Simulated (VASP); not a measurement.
# Ga (Cmce) in VASP: further runs

Ga is run at these levels: PBEsol; tasks: single point.

Program: VASP 6.6.1. These are calculated values, not measurements. Logs are shortened: lines on timing, memory, paths and dates and some standing lists are left out, and cuts for length are marked.

**1. The cell of the first run**

It takes space group Cmce (No. 64, orthorhombic). Conventional cell: a = 4.568 Å, b = 7.738 Å, c = 4.524 Å, α = 90.00°, β = 90.00°, γ = 90.00°. Within 3.3 Å of Ga (site symmetry m) lie 7 Ga at 2.51 to 2.81 Å.

**2. Single point, PBEsol**

The input, INCAR:

```
SYSTEM = Ga
ALGO = Normal ; EDIFF = 1E-6
ENCUT = 520 ; GGA = PS
ISIF = 2 ; ISMEAR = -1
LASPH = .True. ; LCHARG = .False.
LREAL = .False. ; LWAVE = .False.
NBANDS = 34 ; NELM = 60
PREC = Accurate ; SIGMA = 0.05
```

The input, KPOINTS:

```
k-points
0
Gamma
  6 6 5
  0 0 0
```

The input, POSCAR:

```
Ga
1.0
    2.2841150000     -3.8688050000      0.0000000000
    2.2841150000      3.8688050000      0.0000000000
    0.0000000000      0.0000000000      4.5240000000
Ga
4
Direct
    0.3451000000      0.6549000000      0.4190000000
    0.1549000000      0.8451000000      0.9190000000
    0.6549000000      0.3451000000      0.5810000000
    0.8451000000      0.1549000000      0.0810000000
```

Potentials or basis: VASP PAW PBE potentials, release 64 (Ga_d).

Command:

```console
$ cat potpaw_PBE.64/Ga_d/POTCAR > POTCAR
$ mpirun -np 1 vasp_std > vasp.out
```

OUTCAR:

```text
SYSTEM = Ga
   EDIFF = 1E-6
   ENCUT = 520
   GGA = PS
   ISIF = 2
   ISMEAR = -1
   LASPH = .True.
   LREAL = .False.
   NELM = 60
   PREC = Accurate

 ion  position               nearest neighbor table
   1  0.345  0.655  0.419-   3 2.51   2 2.70   2 2.70   4 2.75   4 2.75   3 2.81   3 2.81
   2  0.155  0.845  0.919-   4 2.51   1 2.70   1 2.70   3 2.75   3 2.75   4 2.81   4 2.81
   3  0.655  0.345  0.581-   1 2.51   4 2.70   4 2.70   2 2.75   2 2.75   1 2.81   1 2.81
   4  0.845  0.155  0.081-   2 2.51   3 2.70   3 2.70   1 2.75   1 2.75   2 2.81   2 2.81

  LATTYP: Found a base centered orthorhombic cell.
 ALAT       =     4.5682300000
 B/A-ratio  =     1.6937873093
 C/A-ratio  =     0.9903179131

  Lattice vectors:

 A1 = (   2.2841150000,  -3.8688050000,   0.0000000000)
 A2 = (   2.2841150000,   3.8688050000,   0.0000000000)
 A3 = (   0.0000000000,   0.0000000000,   4.5240000000)

Analysis of symmetry for initial positions (statically):
=====================================================================
 Subroutine PRICEL returns:
 Original cell was already a primitive cell.

 Routine SETGRP: Setting up the symmetry group for a
 base centered orthorhombic supercell.

 Subroutine GETGRP returns: Found  8 space group operations
 (whereof  4 operations were pure point group operations)
 out of a pool of  8 trial point group operations.

The static configuration has the point symmetry C_2h.
 The point group associated with its full space group is D_2h.

Analysis of symmetry for dynamics (positions and initial velocities):
=====================================================================
 Subroutine PRICEL returns:
 Original cell was already a primitive cell.

 Routine SETGRP: Setting up the symmetry group for a
 base centered orthorhombic supercell.

 Subroutine GETGRP returns: Found  8 space group operations
 (whereof  4 operations were pure point group operations)
 out of a pool of  8 trial point group operations.

The dynamic configuration has the point symmetry C_2h.
 The point group associated with its full space group is D_2h.

 Subroutine INISYM returns: Found  8 space group operations
 (whereof  4 operations are pure point group operations),
 and found     1 'primitive' translations

----------------------------------------------------------------------------------------

                                     Primitive cell

  volume of cell :      79.9553

  direct lattice vectors                    reciprocal lattice vectors
     2.284115000 -3.868805000  0.000000000     0.218903164 -0.129238874  0.000000000
[... 91 lines left out ...]
   LREAL  =      F    real-space projection
   EDIFFG = 0.1E-04   stopping-criterion for IOM
   NSW    =      0    number of steps for IOM
   IBRION =     -1    ionic relax: 0-MD 1-quasi-New 2-CG
   NFREE  =      0    steps in history (QN), initial steepest desc. (CG)
   ISIF   =      2    stress and relaxation
   ISYM   =      2    0-nonsym 1-usesym 2-fastsym
   POTIM  = 0.5000    time-step for ionic-motion
   TEBEG  =    0.0;   TEEND  =   0.0 temperature during run
   PSTRESS=    0.0 pullay stress
   NELECT =      52.0000    total number of electrons
   NUPDOWN=      -1.0000    fix difference up-down
   EMIN   =  10.00;   EMAX   =-10.00  energy-range for DOS
   EFERMI =   0.00;   METHOD = LEGACY
   ISMEAR =    -1;   SIGMA  =   0.05  broadening in eV -4-tet -1-fermi 0-gaus
   EFERMI_NEDOS =   21; number of points for ismear=-14 and -15
   IALGO  =     38    algorithm
   IMIX   =      4    mixing-type and parameters
     AMIX     =   0.40;   BMIX     =  1.00
     AMIX_MAG =   1.60;   BMIX_MAG =  1.00
  volume/ion in A,a.u.               =      19.99       134.89
  Fermi-wavevector in a.u.,A,eV,Ry     =   1.418383  2.680355 27.372337  2.011810
  Thomas-Fermi vector in A             =   2.539514
   LORBIT       =      0    0 simple, 1 ext, 2 COOP (PROOUT), +10 PAW based schemes
   GGA     = PS    functional components
   LHFCALC =     F    Hartree Fock is set to
   AEXX    =    0.0000 exact exchange contribution
   IVDW    =     0    specifies the selected vdW correction
   LEPSILON=     F    determine dielectric tensor
   LRPA    =     F    only Hartree local field effects (RPA)
 non-spin polarized calculation
  energy-cutoff  :      520.00
  volume of cell :       79.96
 maximum number of plane-waves:      2172
 NGX is ok and might be reduce to    36

 number of electron      51.9999995 magnetization

 Free energy of the ion-electron system (eV)
  ---------------------------------------------------
  ext. energy  EPLUGINS =         0.00000000
  ---------------------------------------------------
  free energy    TOTEN  =       -13.38239938 eV

  energy without entropy =      -13.37406637  energy(sigma->0) =      -13.37823288

 E-fermi :   4.6452     XC(G=0): -10.7047

 val. band max:        4.6315990324   @ k =  -0.3333   0.3333   0.2000
 cond. band min:       4.7030638302   @ k =   0.1667   0.0000   0.2000
 fundamental gap:      0.0714647978
 Fermi energy:         4.6452351064

 k-point     1 :       0.0000    0.0000    0.0000
  band No.  band energies     occupation
      1     -10.3555      2.00000
      2     -10.3549      2.00000
      3     -10.3287      2.00000
      4     -10.3064      2.00000
      5     -10.2797      2.00000
      6     -10.2588      2.00000
[... 877 lines left out ...]
     33      12.4011      0.00000
     34      12.9202      0.00000

 [... further k-points ...]

------------------------ aborting loop because EDIFF is reached ----------------------------------------

  FORCE on cell =-STRESS in cart. coord.  units (eV):
  Direction    XX          YY          ZZ          XY          YZ          ZX
  --------------------------------------------------------------------------------------
  -------------------------------------------------------------------------------------
  Total       -1.1556141     -1.4124972     -1.0222433      0.0000000     -0.0000000      0.0000000
  in kB      -23.1566650    -28.3041938    -20.4841264      0.0000000     -0.0000000      0.0000000
  external PRESSURE =     -23.9816617 kB  Pullay stress =       0.0000000 kB

 VOLUME and BASIS-vectors are now :
 -----------------------------------------------------------------------------
  energy-cutoff  :      520.00
  volume of cell :       79.96
      direct lattice vectors                 reciprocal lattice vectors
     2.284115000 -3.868805000  0.000000000     0.218903164 -0.129238874  0.000000000
     2.284115000  3.868805000  0.000000000     0.218903164  0.129238874  0.000000000
     0.000000000  0.000000000  4.524000000     0.000000000  0.000000000  0.221043324

 POSITION                                       TOTAL-FORCE (eV/Angst)
 -----------------------------------------------------------------------------------
      2.28411      1.19856      1.89556         0.000000      0.073625     -0.007919
      2.28411      2.67025      4.15756         0.000000     -0.073625     -0.007919
      2.28411     -1.19856      2.62844         0.000000     -0.073625      0.007919
      2.28411     -2.67025      0.36644         0.000000      0.073625      0.007919
 -----------------------------------------------------------------------------------
    total drift:                               -0.000000     -0.000000      0.000000

  FREE ENERGIE OF THE ION-ELECTRON SYSTEM (eV)
  ---------------------------------------------------
  free  energy   TOTEN  =       -13.3823993845 eV

  energy  without entropy=      -13.3740663715  energy(sigma->0) =      -13.37823288
```

It took 59 s on 1 thread of Intel Xeon 6975P-C (Granite Rapids), shared host; peak memory 0.23 GiB.

What came out:

- Free energy: -13.3824 eV
- Pressure: -2.4 GPa
- Largest force: 0.074 eV/Å
- Band gap on the k mesh: zero (bands 26 and 27 overlap by 0.53 eV)

Forces in eV/Å, atoms in the order of the input:
```
Ga   0.000  0.074 -0.008
Ga   0.000 -0.074 -0.008
Ga   0.000 -0.074  0.008
Ga   0.000  0.074  0.008
```

Stress tensor (GPa, compression positive):
```
-2.32  0.00  0.00
 0.00 -2.83  0.00
 0.00  0.00 -2.05
```

Caveat: the PAW data sets were made with another functional, which shifts forces and pressure a little.

**3. Single point, PBEsol**

This run uses another cell than the first one, of 20.39 Å³/atom.

The input, INCAR:

```
SYSTEM = Ga
ALGO = Normal
EDIFF = 1E-6
ENCUT = 520
GGA = PS
ISIF = 2
ISMEAR = -1
LASPH = .True.
LCHARG = .True.
LELF = .True.
LREAL = .False.
LVHAR = .True.
LWAVE = .False.
NBANDS = 34
NELM = 80
PREC = Accurate
SIGMA = 0.05
```

KPOINTS is that of step 2.

POSCAR, as its differences from that of step 2:

```diff
@@ -2,4 +2,4 @@
 1.0
-    2.2841150000     -3.8688050000      0.0000000000
-    2.2841150000      3.8688050000      0.0000000000
+    2.3067300000     -3.9071100000      0.0000000000
+    2.3067300000      3.9071100000      0.0000000000
     0.0000000000      0.0000000000      4.5240000000
```

Potentials or basis: VASP PAW PBE potentials, release 64 (Ga_d).

Command:

```console
$ cat potpaw_PBE.64/Ga_d/POTCAR > POTCAR
$ mpirun -np 1 vasp_std > vasp.out
```

It took 52 s on 1 thread of Intel Xeon 6975P-C (Granite Rapids), shared host; peak memory 0.23 GiB.

It converged, with:

```yaml
Free_energy: -13.3515 eV
Pressure: -3.2 GPa
Largest_force: 0.053 eV/Å
Band_gap_on_the_k_mesh: zero (bands 26 and 27 overlap by 0.54 eV)
```

Forces on the atoms (eV/Å):
```
Ga   0.000  0.053  0.000
Ga   0.000 -0.053  0.000
Ga   0.000 -0.053  0.000
Ga   0.000  0.053  0.000
```

Stress tensor (GPa, compression positive):
```
-3.16  0.00  0.00
 0.00 -4.07  0.00
 0.00  0.00 -2.46
```

Levels at points of the mesh, in eV from the Fermi level:
| k point | band 24 | band 25 | band 26 | band 27 | band 28 | band 29 |
| --- | --- | --- | --- | --- | --- | --- |
| (0.00, 0.00, 0.00) | -2.01 | -1.64 | -0.76 | 0.76 | 0.92 | 1.02 |
| (0.50, 0.00, 0.00) | -3.43 | -1.08 | -1.08 | 0.88 | 0.88 | 3.98 |
| (0.50, 0.50, 0.00) | -3.13 | -1.54 | -1.27 | 1.18 | 1.39 | 3.20 |

Caveat: the cell stands under tension; the PAW data sets were made with another functional, which shifts forces and pressure a little.

**4. Single point, PBEsol**

This run uses another cell than the first one, of 21.19 Å³/atom.

The input, INCAR:

```
SYSTEM = Ga
ALGO     = Fast           ! electronic algorithm
EDIFF    = 1E-6           ! SCF threshold, eV
ENCUT    = 520            ! plane-wave cutoff, eV
GGA      = PS             ! functional
ISIF     = 2              ! what is computed and relaxed
ISMEAR   = -1             ! smearing method
LASPH    = .True.         ! aspherical terms in the spheres
LCHARG   = .False.        ! write CHGCAR
LREAL    = .False.        ! projectors in reciprocal space
LWAVE    = .False.        ! write WAVECAR
NBANDS   = 34             ! bands
NELM     = 80             ! most SCF steps
PREC     = Accurate       ! precision mode
SIGMA    = 0.05           ! smearing width, eV
```

KPOINTS is that of step 3.

POSCAR, as its differences from that of step 3:

```diff
@@ -2,4 +2,4 @@
 1.0
-    2.3067300000     -3.9071100000      0.0000000000
-    2.3067300000      3.9071100000      0.0000000000
+    2.3519600000     -3.9837200000      0.0000000000
+    2.3519600000      3.9837200000      0.0000000000
     0.0000000000      0.0000000000      4.5240000000
```

Command:

```console
$ cat potpaw_PBE.64/Ga_d/POTCAR > POTCAR
$ mpirun -np 1 vasp_std > vasp.out
```

Run time: 62 s. Hardware: 1 thread of Intel Xeon 6975P-C (Granite Rapids), shared host; peak memory 0.23 GiB.

Results (log left out):

| Quantity | Value |
| --- | --- |
| Free energy | -13.2589 eV |
| Pressure | -4.6 GPa |
| Largest force | 0.025 eV/Å |
| Band gap on the k mesh | zero (bands 26 and 27 overlap by 0.63 eV) |

Forces in eV/Å, atoms in the order of the input:
```
Ga   0.000  0.024  0.007
Ga   0.000 -0.024  0.007
Ga   0.000 -0.024 -0.007
Ga   0.000  0.024 -0.007
```

Stress tensor (GPa, compression positive):
```
-4.79  0.00  0.00
 0.00 -6.04  0.00
 0.00  0.00 -3.10
```

Levels at points of the mesh, in eV from the Fermi level:
| k point | band 23 | band 24 | band 25 | band 26 | band 27 | band 28 | band 29 | band 30 |
| --- | --- | --- | --- | --- | --- | --- | --- | --- |
| (0.00, 0.00, 0.00) | -3.30 | -2.29 | -1.67 | -0.81 | 0.56 | 0.89 | 0.94 | 4.71 |
| (0.50, 0.00, 0.00) | -3.46 | -3.46 | -0.93 | -0.93 | 0.96 | 0.96 | 3.81 | 3.81 |
| (0.50, 0.50, 0.00) | -4.37 | -3.07 | -1.44 | -1.13 | 1.20 | 1.50 | 3.03 | 3.91 |

Caveat: the cell stands under tension; the PAW data sets were made with another functional, which shifts forces and pressure a little.

**5. Overview**

| cell | gap on the mesh (eV) | pressure (GPa) | largest force (eV/Å) |
| --- | --- | --- | --- |
| a = 4.493, b = 4.493, c = 4.524 Å, angles 90.0, 90.0, 118.9°, 4 atoms | none | -2.4 | 0.07 |
| a = 4.537, b = 4.537, c = 4.524 Å, angles 90.0, 90.0, 118.9°, 4 atoms | none | -3.2 | 0.05 |
| a = 4.626, b = 4.626, c = 4.524 Å, angles 90.0, 90.0, 118.9°, 4 atoms | none | -4.6 | 0.03 |

Alike in all rows: task single point; level PBEsol; potentials or basis VASP PAW PBE potentials, release 64 (Ga_d); no spin polarisation; k mesh 6 × 6 × 5; cutoff (eV) 520; smearing fermi-dirac 0.05 eV.

Caveats: the PAW data sets were made with another functional, which shifts forces and pressure a little; the cell stands under tension (at least some runs).

Total energies depend on the potentials used, so only differences within one code and one set of settings carry meaning.

The gap in the log of VASP goes by the Fermi energy; the results here count the filled bands.